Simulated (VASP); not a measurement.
Set up this calculation in VASP 6.6.1, as the native input.

* Task: single point
* Functional: LDA
* Potentials or basis: VASP PAW LDA potentials, release 64 (Ga_d, N)
* Cutoff: 600 eV
* k mesh: 17 × 17 × 17
* Occupations: fermi-dirac, width 0.05 eV
* Spin: no spin polarisation
* Dipole correction: no
* Further INCAR settings: ALGO = Normal; EDIFF = 1e-06; NBANDS = 16

The structure of GaN (zincblende type) lies in POSCAR:

```
GaN
1.0
    0.0000000000      2.0678965050      2.0678965050
    2.0678965050      0.0000000000      2.0678965050
    2.0678965050      2.0678965050      0.0000000000
Ga N
1 1
Direct
    0.0000000000      0.0000000000      0.0000000000
    0.2500000000      0.2500000000      0.2500000000
```

One way to write it, as run:

INCAR

```
SYSTEM = GaN
ALGO     = Normal         ! electronic algorithm
EDIFF    = 1E-6           ! SCF threshold, eV
ENCUT    = 600            ! plane-wave cutoff, eV
GGA      = CA             ! functional
GGA_COMPAT= .FALSE.      
ISIF     = 2              ! what is computed and relaxed
ISMEAR   = -1             ! smearing method
LASPH    = .TRUE.         ! aspherical terms in the spheres
LCHARG   = .FALSE.        ! write CHGCAR
LREAL    = .FALSE.        ! projectors in reciprocal space
LWAVE    = .FALSE.        ! write WAVECAR
NBANDS   = 16             ! bands
NELM     = 120            ! most SCF steps
PREC     = Accurate       ! precision mode
SIGMA    = 0.05           ! smearing width, eV
```

KPOINTS

```
k-points
0
G
  17 17 17
  0 0 0
```

Potentials or basis: VASP PAW LDA potentials, release 64 (Ga_d, N).

Command:

```bash
$ cat potpaw_LDA.64/Ga_d/POTCAR potpaw_LDA.64/N/POTCAR > POTCAR
$ mpirun -np 1 vasp_std > vasp.out
```

Results of the run:

| Quantity | Value |
| --- | --- |
| Pressure | 75.2 GPa |
| Band gap on the k mesh | 3.33 eV (least direct gap 3.39 eV) |

Caveat: the cell stands under pressure; an odd mesh through Γ misses points on the zone boundary, where band edges can lie.

Run time: 26 s on 1 thread of Intel Xeon 8481C, with other jobs on the host, peak memory 0.17 GiB.
